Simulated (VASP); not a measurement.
# Al (C2/c) in VASP: single point with PBEsol+D3(BJ)

Aim: the single point of Al with PBEsol+D3(BJ).

Everything below comes from runs of VASP 6.6.1. Logs are shortened: lines on timing, memory, paths and dates and some standing lists are left out, and cuts for length are marked.

**1. The cell of the first run**

Symmetry: C2/c, No. 15, monoclinic system. The conventional cell has a = 2.790 Å, b = 4.833 Å, c = 4.652 Å, α = 90.00°, β = 92.29°, γ = 90.00°. Al (site symmetry 2) has 12 Al at 2.79 to 2.88 Å within 3.7 Å.

**2. Single point, PBEsol+D3(BJ) (shear of c along a, cell held: +4.0 %, then relaxed in part)**

Contents of INCAR:

```
  PREC = Accurate
  ENCUT = 520
  EDIFF = 1E-7
  ISMEAR = 0
  SIGMA = 0.1
  LREAL = False
  LASPH = True
  NELM = 100
  ALGO = Fast
  ISIF = 2
  LWAVE = False
  LCHARG = False
  GGA = PS
  IVDW = 12
  NBANDS = 10
```

Contents of KPOINTS:

```
Automatic mesh
0
Gamma
  24 24 12
```

Contents of POSCAR:

```
Al
1.0
    2.7902592122      0.0000000000      0.0000000000
   -1.3951296061      2.4164353609      0.0000000000
    0.1859167031      0.0000000000      4.6479175776
Al
2
Direct
    0.6658948690      0.3317897382      0.7500000000
    0.3341051309      0.6682102618      0.2500000000
```

Potentials or basis: VASP PAW PBE potentials, release 64 (Al).

On the command line:

```sh
> cat potpaw_PBE.64/Al/POTCAR > POTCAR
> mpirun -np 1 vasp_std > vasp.out
```

OUTCAR:

```text
PREC = Accurate
   ENCUT = 520
   EDIFF = 1E-7
   ISMEAR = 0
   LREAL = False
   LASPH = True
   NELM = 100
   ISIF = 2
   GGA = PS
   IVDW = 12
 IVDW          = 12

 ion  position               nearest neighbor table
   1  0.666  0.332  0.750-   2 2.79   2 2.79   2 2.83   2 2.83   2 2.88   2 2.88
   2  0.334  0.668  0.250-   1 2.79   1 2.79   1 2.83   1 2.83   1 2.88   1 2.88

  LATTYP: Found a base centered monoclinic cell.
 ALAT       =     2.7902592122
 B/A-ratio  =     1.7320508076
 C/A-ratio  =     1.6670975962
 COS(beta)  =    -0.0399680383

  Lattice vectors:

 A1 = (  -1.3951296061,   2.4164353609,   0.0000000000)
 A2 = (  -1.3951296061,  -2.4164353609,   0.0000000000)
 A3 = (   0.1859167031,   0.0000000000,   4.6479175776)

Analysis of symmetry for initial positions (statically):
=====================================================================
 Subroutine PRICEL returns:
 Original cell was already a primitive cell.

 Routine SETGRP: Setting up the symmetry group for a
 base centered monoclinic supercell.

 Subroutine GETGRP returns: Found  4 space group operations
 (whereof  2 operations were pure point group operations)
 out of a pool of  4 trial point group operations.

The static configuration has the point symmetry S_2 .
 The point group associated with its full space group is C_2h.

Analysis of symmetry for dynamics (positions and initial velocities):
=====================================================================
 Subroutine PRICEL returns:
 Original cell was already a primitive cell.

 Routine SETGRP: Setting up the symmetry group for a
 base centered monoclinic supercell.

 Subroutine GETGRP returns: Found  4 space group operations
 (whereof  2 operations were pure point group operations)
 out of a pool of  4 trial point group operations.

The dynamic configuration has the point symmetry S_2 .
 The point group associated with its full space group is C_2h.

 Subroutine INISYM returns: Found  4 space group operations
 (whereof  2 operations are pure point group operations),
 and found     1 'primitive' translations

----------------------------------------------------------------------------------------

                                     Primitive cell

  volume of cell :      31.3385

  direct lattice vectors                    reciprocal lattice vectors
     2.790259212  0.000000000  0.000000000     0.358389642  0.206916356 -0.014335586
    -1.395129606  2.416435361  0.000000000     0.000000000  0.413832713  0.000000000
     0.185916703  0.000000000  4.647917578     0.000000000  0.000000000  0.215150115

  length of vectors
     2.790259212  2.790259212  4.651634426     0.414080938  0.413832713  0.215150115

  position of ions in fractional coordinates (direct lattice)
     0.665894869  0.331789738  0.750000000
     0.334105131  0.668210262  0.250000000

  ion indices of the primitive-cell ions
   primitive index   ion index
                 1           1
                 2           2

----------------------------------------------------------------------------------------

 KPOINTS: Automatic mesh

Automatic generation of k-mesh.
 Grid dimensions read from file:
 generate k-points for:   24   24   12

 Generating k-lattice:

  Cartesian coordinates                     Fractional coordinates (reciprocal lattice)
     0.014932902  0.008621515 -0.000597316     0.041666667  0.000000000  0.000000000
     0.000000000  0.017243030  0.000000000     0.000000000  0.041666667  0.000000000
     0.000000000  0.000000000  0.017929176     0.000000000  0.000000000  0.083333333

  Length of vectors
     0.017253372  0.017243030  0.017929176

  Shift w.r.t. Gamma in fractional coordinates (k-lattice)
     0.000000000  0.000000000  0.000000000

 Subroutine IBZKPT returns following result:
 ===========================================

 Found   1814 irreducible k-points:

 Following reciprocal coordinates:
            Coordinates               Weight
  0.000000  0.000000  0.000000      1.000000
  0.041667  0.000000 -0.000000      4.000000
  0.083333  0.000000 -0.000000      4.000000
  0.125000  0.000000  0.000000      4.000000
  0.166667  0.000000 -0.000000      4.000000
  0.208333  0.000000 -0.000000      4.000000
[... 16 lines left out ...]
  0.375000  0.041667 -0.000000      4.000000
  0.416667  0.041667  0.000000      4.000000
 [... further k-points ...]
   k-points           NKPTS =   1814   k-points in BZ     NKDIM =   1814   number of bands    NBANDS=     10
   number of dos      NEDOS =    301   number of ions     NIONS =      2
   total plane-waves  NPLWV =  20736
   dimension x,y,z NGX =    24 NGY =   24 NGZ =   36
   dimension x,y,z NGXF=    48 NGYF=   48 NGZF=   72
   ions per type =               2
   NGX,Y,Z   is equivalent  to a cutoff of  14.30, 14.30, 12.87 a.u.
   NGXF,Y,Z  is equivalent  to a cutoff of  28.60, 28.60, 25.73 a.u.
 SYSTEM =  unknown system
   PREC   = accura    normal or accurate (medium, high low for compatibility)
   ISTART =      0    job   : 0-new  1-cont  2-samecut
   ICHARG =      2    charge: 1-file 2-atom 10-const
   ISPIN  =      1    spin polarized calculation?
   LNONCOLLINEAR =      F non collinear calculations
   LSORBIT =      F    spin-orbit coupling
   LASPH  =      T    aspherical Exc in radial PAW
   ENCUT  =  520.0 eV  38.22 Ry    6.18 a.u.   5.19  5.19  8.65*2*pi/ulx,y,z
   NELM   =    100;   NELMIN=  2; NELMDL= -5     # of ELM steps
   EDIFF  = 0.1E-06   stopping-criterion for ELM
   LREAL  =      F    real-space projection
   EDIFFG = 0.1E-05   stopping-criterion for IOM
   NSW    =      0    number of steps for IOM
   IBRION =     -1    ionic relax: 0-MD 1-quasi-New 2-CG
   NFREE  =      0    steps in history (QN), initial steepest desc. (CG)
   ISIF   =      2    stress and relaxation
   ISYM   =      2    0-nonsym 1-usesym 2-fastsym
   POTIM  = 0.5000    time-step for ionic-motion
   TEBEG  =    0.0;   TEEND  =   0.0 temperature during run
   PSTRESS=    0.0 pullay stress
   NELECT =       6.0000    total number of electrons
   NUPDOWN=      -1.0000    fix difference up-down
   EMIN   =  10.00;   EMAX   =-10.00  energy-range for DOS
   EFERMI =   0.00;   METHOD = LEGACY
   ISMEAR =     0;   SIGMA  =   0.10  broadening in eV -4-tet -1-fermi 0-gaus
   EFERMI_NEDOS =   21; number of points for ismear=-14 and -15
   IALGO  =     68    algorithm
   IMIX   =      4    mixing-type and parameters
     AMIX     =   0.40;   BMIX     =  1.00
     AMIX_MAG =   1.60;   BMIX_MAG =  1.00
  volume/ion in A,a.u.               =      15.67       105.74
  Fermi-wavevector in a.u.,A,eV,Ry     =   0.943552  1.783055 12.113137  0.890290
  Thomas-Fermi vector in A             =   2.071271
   LORBIT       =      0    0 simple, 1 ext, 2 COOP (PROOUT), +10 PAW based schemes
   GGA     = PS    functional components
   LHFCALC =     F    Hartree Fock is set to
   AEXX    =    0.0000 exact exchange contribution
   IVDW    =    12    specifies the selected vdW correction
   LEPSILON=     F    determine dielectric tensor
   LRPA    =     F    only Hartree local field effects (RPA)
 non-spin polarized calculation
 RMM-DIIS sequential band-by-band and
 Gauss-broadening in eV      SIGMA  =   0.10
  energy-cutoff  :      520.00
  volume of cell :       31.34
 maximum number of plane-waves:       861
 NGX is ok and might be reduce to    24

 number of electron       6.0000000 magnetization

 Free energy of the ion-electron system (eV)
  ---------------------------------------------------
  ext. energy  EPLUGINS =         0.00000000
  ---------------------------------------------------
  free energy    TOTEN  =        -8.10442972 eV

  energy without entropy =       -8.10043082  energy(sigma->0) =       -8.10243027

 E-fermi :   8.5017     XC(G=0): -10.4475

 val. band max:        8.4991075506   @ k =   0.5000  -0.2917   0.0833
 cond. band min:       8.5018886048   @ k =   0.1250   0.3333   0.4167
 fundamental gap:      0.0027810542
 Fermi energy:         8.5017437291

 k-point     1 :       0.0000    0.0000    0.0000
  band No.  band energies     occupation
      1      -2.9959      2.00000
      2       3.5886      2.00000
      3       3.7998      2.00000
      4      19.8301      0.00000
      5      19.8519      0.00000
      6      20.0130      0.00000
      7      20.0306      0.00000
      8      20.5642      0.00000
      9      22.8096      0.00000
     10      23.3138      0.00000

 k-point     2 :       0.0417    0.0000   -0.0000
  band No.  band energies     occupation
      1      -2.9519      2.00000
      2       3.6235      2.00000
      3       3.8485      2.00000
      4      18.6201      0.00000
      5      19.0671      0.00000
      6      19.9904      0.00000
      7      20.8553      0.00000
      8      21.1207      0.00000
      9      22.8098      0.00000
     10      23.7106      0.00000

 k-point     3 :       0.0833    0.0000   -0.0000
  band No.  band energies     occupation
      1      -2.8199      2.00000
      2       3.7304      2.00000
      3       3.9921      2.00000
      4      17.0314      0.00000
      5      18.2882      0.00000
      6      19.4776      0.00000
      7      21.3133      0.00000
      8      21.8286      0.00000
      9      22.5336      0.00000
     10      23.0045      0.00000
[... 248 lines left out ...]
 k-point    23 :       0.3750    0.0417   -0.0000
  band No.  band energies     occupation
      1       0.9494      2.00000
      2       5.8311      2.00000
      3       7.1489      2.00000
      4       8.0494      2.00000
      5      11.8551      0.00000
      6      12.7490      0.00000
      7      14.2659      0.00000
      8      17.4048      0.00000
      9      19.7280      0.00000
     10      20.1950      0.00000

 k-point    24 :       0.4167    0.0417    0.0000
  band No.  band energies     occupation
      1       1.7992      2.00000
      2       4.7808      2.00000
      3       7.8949      2.00000
      4       8.7765      0.00010
      5      10.7992      0.00000
      6      11.7253      0.00000
      7      14.0234      0.00000
      8      17.2305      0.00000
      9      19.5444      0.00000
     10      20.0828      0.00000

 [... further k-points ...]

------------------------ aborting loop because EDIFF is reached ----------------------------------------

 Edisp (eV)   -0.66923

 E8    (eV) :    -0.4507

  FORCE on cell =-STRESS in cart. coord.  units (eV):
  Direction    XX          YY          ZZ          XY          YZ          ZX
  --------------------------------------------------------------------------------------
  -------------------------------------------------------------------------------------
  Total       0.09390     0.11573    -0.09479     0.00000     0.00000    -0.14881
  in kB       4.80081     5.91657    -4.84611     0.00000     0.00000    -7.60796
  external pressure =        1.96 kB  Pullay stress =        0.00 kB

 VOLUME and BASIS-vectors are now :
 -----------------------------------------------------------------------------
  energy-cutoff  :      520.00
  volume of cell :       31.34
      direct lattice vectors                 reciprocal lattice vectors
     2.790259212  0.000000000  0.000000000     0.358389642  0.206916356 -0.014335586
    -1.395129606  2.416435361  0.000000000     0.000000000  0.413832713  0.000000000
     0.185916703  0.000000000  4.647917578     0.000000000  0.000000000  0.215150115

 POSITION                                       TOTAL-FORCE (eV/Angst)
 -----------------------------------------------------------------------------------
      1.53457      0.80175      3.48594        -0.000000     -0.003773      0.000000
      0.04648      1.61469      1.16198         0.000000      0.003773      0.000000
 -----------------------------------------------------------------------------------
    total drift:                               -0.000000      0.000000      0.000000

  FREE ENERGIE OF THE ION-ELECTRON SYSTEM (eV)
  ---------------------------------------------------
  free  energy   TOTEN  =        -8.7736608716 eV

  energy  without entropy=       -8.7696619750  energy(sigma->0) =       -8.77166142
```

Wall time 7.9 min (1 thread of AMD EPYC 9R14 (Zen 4), shared host); peak memory 0.5 GiB.

What came out:

* Free energy: -8.7737 eV
* Pressure: 0.2 GPa
* Largest force: 0.004 eV/Å
* Band gap on the k mesh: zero (bands 3 and 4 overlap by 7.20 eV)
* Dispersion energy per atom: -0.335 eV

Forces in eV/Å, atoms in the order of the input:
```
Al   0.000 -0.004  0.000
Al   0.000  0.004  0.000
```

Levels at points of the mesh, in eV from the Fermi level:
```csv
k point,band 1,band 2,band 3,band 4,band 5,band 6,band 7
"(0.00, 0.00, 0.00)",-11.50,-4.91,-4.70,11.33,11.35,11.51,11.53
"(0.50, 0.00, 0.00)",-5.36,-5.27,0.33,1.14,1.31,2.01,6.08
"(0.00, 0.50, 0.00)",-5.37,-5.28,0.59,1.05,1.38,1.75,6.11
"(0.00, 0.00, 0.50)",-9.80,-9.80,3.16,3.16,12.24,12.24,12.50
"(0.50, 0.00, 0.50)",-4.22,-3.88,-3.51,-2.97,7.29,7.43,7.67
"(0.00, 0.50, 0.50)",-4.06,-4.06,-3.24,-3.24,7.23,7.23,7.97
```

Caveat: the cell differs from its parent crystal (shear of c along a, cell held: +4.0 %, then relaxed in part); the PAW data sets were made with another functional, which shifts forces and pressure a little.
